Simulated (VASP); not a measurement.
Runs of VASP 6.6.1 on CoO. The structure is that of space group Fm-3m (No. 225), or close to it. The cells are those of the table. 

```tsv
cell	gap on the mesh (eV)	pressure (GPa)
a = 2.900 Å, angles 60.0°, 2 atoms	none	0.1
a = 2.861 Å, angles 60.0°, 2 atoms	none	(b)
a = 2.881 Å, angles 60.0°, 2 atoms	none	4.9
a = 2.920 Å, angles 60.0°, 2 atoms	none	(a)
a = 2.939 Å, angles 60.0°, 2 atoms	none	-7.9
```

Alike in all rows: task single point; level PBE; potentials or basis VASP PAW PBE potentials, release 64 (Co, O); no spin polarisation; k mesh 14 × 14 × 14; cutoff (eV) 520; smearing gaussian 0.05 eV.

Estimate the missing entries.

(a) -4.2; (b) 10.3.

Caveats: an odd number of electrons without spin polarisation forces a metal; a magnetic or distorted state may lie lower; the run has no spin polarisation; semilocal functionals often make such compounds metallic where correlation or magnetic order opens a gap, which also shifts bond lengths.

A gap of «none» marks levels without a gap at the run's occupations.

Time and hardware: 5 timed runs behind this (PBE single point; inputs of 2 atoms) took 16 to 25 s of wall time each (median 21 s), on one MPI rank of Intel Xeon 6975P-C. Launch command: `mpirun -np 1 vasp_std > vasp.out`. The hosts were shared, so the times are rough.
